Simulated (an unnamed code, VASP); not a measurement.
**One calculation of BeSeO4, two programs**

```
Be Se O
1.0
     5.31866    0.00000    0.00000
    -2.65933    4.60610    0.00000
     0.00000    0.00000    8.68022
Be Se O
2 2 8
Cartesian
  2.6593 1.5354 0.6728
  0.0000 3.0707 5.0129
  2.6593 1.5354 3.9273
  0.0000 3.0707 8.2674
  2.6593 1.5354 2.2941
  2.6593 0.0052 0.1292
  1.3342 2.3004 0.1292
  3.9845 2.3004 0.1292
  -1.3251 2.3057 4.4693
  1.3251 2.3057 4.4693
  0.0000 4.6009 4.4693
  0.0000 3.0707 6.6342
```

Alike in both runs: task relaxation of cell and atoms; functional PBE; k mesh 6 × 6 × 4; occupations gaussian, width 0.02 eV; no spin polarisation.

|  | VASP | unnamed code |
| --- | --- | --- |
| version | VASP 6.6.1 | unnamed code |
| potentials or method | VASP PAW PBE potentials, release 64 (Be, Se, O) | scalar-relativistic, plane waves, PAW |
| plane-wave cutoff (eV) | 600 | 420 |
| valence electrons in the cell | 64 | 84 |

|  | VASP | unnamed code | unnamed code less VASP |
| --- | --- | --- | --- |
| gap on the k mesh at the Fermi level, each at its own relaxed structure (eV) | 3.35 | 3.50 | +0.143 |
| relaxed volume (Å³/atom) | 17.77 | 17.72 | -0.047 |
| relaxed length of the cell vector where the two differ most in proportion (Å) | 8.688 | 8.680 | -0.0081 |

VASP's potentials hold 64 valence electrons a cell and the unnamed code's 84, so a difference there can come from the potentials and not from the codes. The unnamed code's warnings: xc potential rough in thin density.

Cost of the runs:

- unnamed code: 15 s of wall time on 4 threads of an Arm Neoverse V2, started by `dft run input.yaml --threads 4 --pin off --max-ram 8192MiB --backend cpu --events-out ev --progress --plain --runs-dir out`.

Each run was timed once on a shared host, so it is rough. The unnamed code's time covers its whole relaxation, of 2 steps. The unnamed code was a development build. These times show the scale of the cost.
